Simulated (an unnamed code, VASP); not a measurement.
# One calculation of SiGe2, two programs

```
CELL_PARAMETERS angstrom
0.00000 3.10716 3.10716
3.10716 0.00000 3.10716
3.10716 3.10716 0.00000
ATOMIC_POSITIONS crystal
Si 0.00000 0.00000 0.00000
Ge 0.75000 0.75000 0.75000
Ge 0.25000 0.25000 0.25000
```

Alike in both runs: functional PBE; k mesh 6 × 6 × 6; occupations gaussian, width 0.1 eV; no spin polarisation.

The unnamed code relaxed the structure, and its values are those at the end. VASP's run is a single point on that final structure, the one shown.

|  | VASP | unnamed code |
| --- | --- | --- |
| version | VASP 6.6.1 | unnamed code |
| potentials or method | VASP PAW PBE potentials, release 64 (Si, Ge_d) | scalar-relativistic, plane waves, PAW |
| plane-wave cutoff (eV) | 520 | 420 |
| valence electrons in the cell | 32 | 32 |

```tsv
	VASP	unnamed code	unnamed code less VASP
gap on the k mesh at the Fermi level (eV)	none	none	-
pressure (GPa)	0.5	0.5	0.00
```

A gap of «none» marks a metal or a gap that the smearing closes. The functional is the same, so the differences come from potentials, cutoffs and numerics.
